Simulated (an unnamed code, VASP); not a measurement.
**Two plane-wave programs on Hf27H2SO54**

```
Hf O S H
1.0
    10.77631    0.00000    0.00000
     5.38815    9.33256    0.00000
     0.00000    0.00000   22.83235
Hf O S H
27 54 1 2
Cartesian
  1.7961 1.0370 3.2332
  5.3882 1.0370 3.2332
  8.9803 1.0370 3.2332
  3.5921 4.1478 3.2332
  7.1842 4.1478 3.2332
  10.7763 4.1478 3.2332
  5.3882 7.2587 3.2332
  8.9803 7.2587 3.2332
  12.5724 7.2587 3.2332
  10.7822 2.0755 6.1170
  3.5870 2.0746 6.1174
  7.1844 2.0779 6.1139
  12.5720 5.1806 6.1195
  5.4012 5.1940 6.1226
  8.9660 5.1953 6.1249
  14.3701 8.2945 6.1142
  7.1847 8.2743 6.1305
  10.7753 8.2949 6.1135
  -0.0099 -0.0071 9.0251
  3.6046 -0.0104 9.0265
  7.1859 0.0076 8.9649
  1.7974 3.1090 8.9816
  5.3879 3.0956 9.0189
  8.9804 3.0995 9.0193
  3.5785 6.2368 9.0217
  7.1745 6.1897 9.0757
  10.7854 6.2383 9.0230
  1.7957 1.0116 9.7875
  5.3709 1.0501 9.8092
  8.9998 1.0505 9.8082
  3.6143 4.1607 9.7979
  7.1829 4.0319 9.8253
  10.7512 4.1617 9.7971
  5.2476 7.3244 9.8335
  9.1327 7.3328 9.8406
  12.5733 7.2356 9.8082
  10.7763 2.0739 3.9665
  3.5921 2.0739 3.9665
  7.1842 2.0739 3.9665
  12.5724 5.1848 3.9665
  5.3882 5.1848 3.9665
  8.9803 5.1848 3.9665
  14.3684 8.2956 3.9665
  7.1842 8.2956 3.9665
  10.7763 8.2956 3.9665
  0.0274 -0.0177 6.8852
  3.5657 -0.0167 6.8836
  7.1860 0.0077 6.7965
  1.7967 3.1085 6.8510
  5.3904 3.1369 6.8774
  8.9780 3.1391 6.8792
  3.6139 6.2113 6.8771
  7.1817 6.2177 6.8009
  10.7541 6.2108 6.8771
  1.7956 1.0387 5.3781
  5.3681 1.0467 5.3890
  9.0019 1.0476 5.3894
  3.5887 4.1451 5.3786
  7.1842 4.1331 5.3679
  10.7793 4.1449 5.3790
  5.3746 7.2670 5.3698
  8.9933 7.2667 5.3708
  12.5724 7.2404 5.3899
  10.7863 2.0824 8.2738
  3.5824 2.0824 8.2741
  7.1842 2.0289 8.2540
  12.5724 5.1664 8.2723
  5.4505 5.2243 8.3230
  8.9140 5.2300 8.3251
  14.3198 8.3243 8.2468
  7.1871 8.2037 8.3397
  10.8278 8.3259 8.2439
  0.0000 0.0000 2.5000
  3.5921 0.0000 2.5000
  7.1842 0.0000 2.5000
  1.7961 3.1109 2.5000
  5.3882 3.1109 2.5000
  8.9803 3.1109 2.5000
  3.5921 6.2217 2.5000
  7.1842 6.2217 2.5000
  10.7763 6.2217 2.5000
  7.2037 6.5057 11.8600
  8.1877 5.6354 12.1912
  6.2339 5.6298 12.2194
```

Alike in both runs: task single point; functional RPBE; k mesh 1 × 1 × 1; occupations gaussian, width 0.03 eV; no spin polarisation.

```csv
,VASP,unnamed code
version,VASP 6.6.1,unnamed code
potentials or method,"VASP PAW PBE potentials, release 64 (Hf_pv, O, S, H)","scalar-relativistic, plane waves, PAW"
plane-wave cutoff (eV),520,420
valence electrons in the cell,602,1034
```

```csv
,VASP,unnamed code,unnamed code less VASP
rms of the force components (eV/Å),0.172,0.184,+0.0119
```

VASP's potentials were made for PBE, not for RPBE. Atom by atom the forces differ by 0.052 eV/Å (rms over components). The functional is the same, so the differences come from potentials, cutoffs and numerics. VASP's potentials hold 602 valence electrons a cell and the unnamed code's 1034, so a difference there can come from the potentials and not from the codes.

Neither program's run includes spin-orbit coupling.

Cost of the runs:

|  | VASP | unnamed code |
| --- | --- | --- |
| wall time | not given | 2.6 s |
| run on | 1 core | 4 threads |
| processor | Intel Xeon 8259CL | AMD EPYC 7R13 (Zen 3) |
| GPUs | none | 1 NVIDIA H100 GPU |
| launch command | `mpirun -np 1 vasp_gam > vasp.out` | not recorded |

Each run was timed once on a shared host, so it is rough. A run may also have computed things that aren't shown. The unnamed code was a development build. These times show the scale of the cost.
